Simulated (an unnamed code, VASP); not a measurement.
**Two plane-wave programs on F**

Contents of POSCAR:

```
F
1.0
    2.7500000000     -1.6400000000      0.0000000000
    2.7500000000      1.6400000000      0.0000000000
   -1.5347200000      0.0000000000      7.1163900000
F
4
Direct
    0.9680000000      0.6020000000      0.0997000000
    0.3980000000      0.0320000000      0.4003000000
    0.0320000000      0.3980000000      0.9003000000
    0.6020000000      0.9680000000      0.5997000000
```

Contents of INCAR.step1:

```
SYSTEM = F
  ALGO = Normal
  EDIFF = 1E-4
  ENCUT = 520
  GGA = PE
  ISMEAR = 0
  LASPH = .True.
  LCHARG = .False.
  LREAL = .False.
  LWAVE = .True.
  NBANDS = 22
  NELM = 60
  PREC = Accurate
  SIGMA = 0.02
```

INCAR.step2

```
SYSTEM = F
  ALGO = Normal
  EDIFF = 1E-7
  ENCUT = 520
  ISIF = 2
  ISMEAR = 0
  ISTART = 1
  LASPH = .True.
  LCHARG = .False.
  LMIXTAU = .True.
  LREAL = .False.
  LWAVE = .False.
  METAGGA = R2SCAN
  NBANDS = 22
  NELM = 60
  PREC = Accurate
  SIGMA = 0.02
```

Contents of KPOINTS:

```
k-points
0
Gamma
  2 2 1
  0 0 0
```

Input for the unnamed code:

```yaml
crystal:
  lattice:
    - [2.75, -1.64, 0.0]
    - [2.75, 1.64, 0.0]
    - [-1.53472, 0.0, 7.11639]
  atoms:
    - { symbol: F, position: [0.968, 0.602, 0.0997] }
    - { symbol: F, position: [0.398, 0.032, 0.4003] }
    - { symbol: F, position: [0.032, 0.398, 0.9003] }
    - { symbol: F, position: [0.602, 0.968, 0.5997] }
basis:
  ecutwfc: 500
kpoints:
  mp_grid: { grid: [2, 2, 1] }
hamiltonian:
  xc: r2scan
scf:
  occupations: { method: gaussian, width: 0.02 }
output:
  forces: true
  stress: true
  eigenvalues: true
```

Alike in both runs: task single point; functional r2SCAN; k mesh 2 × 2 × 1; occupations gaussian, width 0.02 eV; no spin polarisation.

```csv
,VASP,unnamed code
version,VASP 6.6.1,unnamed code
potentials or method,"VASP PAW PBE potentials, release 64 (F)","scalar-relativistic, plane waves, PAW"
plane-wave cutoff (eV),520,500
valence electrons in the cell,28,28
```

|  | VASP | unnamed code | unnamed code less VASP |
| --- | --- | --- | --- |
| gap on the k mesh at the Fermi level (eV) | 2.73 | 2.80 | +0.064 |
| least direct gap on the mesh (eV) | 2.73 | 2.80 | +0.064 |
| pressure (GPa) | -6.1 | -6.3 | -0.23 |
| traceless stress, the component that is largest in VASP (GPa) | -10.24 | -11.69 | -1.453 |
| rms of the force components (eV/Å) | 1.275 | 1.470 | +0.1945 |

VASP's potentials were made for PBE, not for r2SCAN. Atom by atom the forces differ by 0.195 eV/Å (rms over components).

The k mesh is coarse, so the values compare programs but aren't converged.
